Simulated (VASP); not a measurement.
HgTe, 6 atoms in the cell. Symmetry: P3m1, No. 156, trigonal system. The conventional cell has a = 4.344 Å, b = 4.344 Å, c = 11.640 Å, α = 90.00°, β = 90.00°, γ = 120.00°. Hg (site symmetry 3m) has 6 Te at 3.07 Å within 4.0 Å. Within 4.0 Å of Hg (site symmetry 3m) lie 6 Te at 3.07 Å. Within 4.0 Å of Hg (site symmetry 3m) lie 6 Te at 3.07 to 3.74 Å. Within 4.0 Å of Te (site symmetry 3m) lie 6 Hg at 3.07 Å. Te (site symmetry 3m) has 6 Hg at 3.07 Å within 4.0 Å. Te (site symmetry 3m) has 6 Hg at 3.07 to 3.74 Å within 4.0 Å.  This cell differs from its parent crystal: the distance across one plane changed.

```yaml
Program: VASP 6.6.1
Task: single point
Functional: PBE
Potentials_or_basis: VASP PAW PBE potentials, release 64 (Hg, Te)
Cutoff: 520 eV
k_mesh: 16 × 16 × 6
Occupations: gaussian, width 0.15 eV
Spin: no spin polarisation
Dipole_correction: no
Further_INCAR_settings: ALGO = Normal; EDIFF = 1e-07; NBANDS = 36
```

Potentials or basis: VASP PAW PBE potentials, release 64 (Hg, Te).

Launch:

```bash
$ cat potpaw_PBE.64/Hg/POTCAR potpaw_PBE.64/Te/POTCAR > POTCAR
$ mpirun -np 1 vasp_std > vasp.out
```

Hardware: 1 thread of Intel(R) Xeon(R) Platinum 8488C (Sapphire Rapids) (shared host).

Question: Estimate the wall time of this run.

Answer: Wall time 12 min on 1 thread of Intel(R) Xeon(R) Platinum 8488C (Sapphire Rapids) (shared host), peak memory 0.93 GiB. Counts: scf iterations 15, k points 162.
